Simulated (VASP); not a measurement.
Write the native input for VASP 6.6.1 that does the following.

```
Task                   : single point
Functional             : PBEsol
Potentials or basis    : VASP PAW PBE potentials, release 64 (C)
Cutoff                 : 600 eV
k mesh                 : 9 × 9 × 9
Occupations            : gaussian, width 0.02 eV
Spin                   : no spin polarisation
Dipole correction      : no
Further INCAR settings : ALGO = Normal; EDIFF = 1e-06; NBANDS = 11
```

The structure of C lies in POSCAR:

```
C
1.0
    0.0284293211      1.7786094012      1.7786094012
    1.7786094012      0.0284293211      1.7786094012
    1.7786094012      1.7786094012      0.0284293211
C
2
Direct
    0.0002280517      0.0002280517      0.0002280517
    0.2497719483      0.2497719483      0.2497719483
```

This cell differs from its parent crystal: strained cell.

These files were run (other wordings do the same):

INCAR

```
PREC = Accurate ; ENCUT = 600
EDIFF = 1E-6 ; ISMEAR = 0
SIGMA = 0.02 ; LREAL = F
LASPH = T ; NELM = 120
ALGO = Normal ; ISIF = 2
LWAVE = F ; LCHARG = F
GGA = PS ; NBANDS = 11
GGA_COMPAT = F
```

KPOINTS

```
regular mesh
0
Gamma
  9 9 9
```

Potentials or basis: VASP PAW PBE potentials, release 64 (C).

Launch:

```console
$ cat potpaw_PBE.64/C/POTCAR > POTCAR
$ mpirun -np 1 vasp_std > vasp.out
```

Results of the run:

```json
{
  "Pressure": "10.8 GPa",
  "Largest force": "0.009 eV/Å",
  "Band gap on the k mesh": "4.06 eV (least direct gap 5.10 eV)"
}
```

Caveat: the cell differs from its parent crystal (strained cell); the cell stands under pressure; the PAW data sets were made with another functional, which shifts forces and pressure a little.

Run time: 17 s on 1 thread of Intel Xeon 8259CL, with other jobs on the host, peak memory 0.12 GiB.
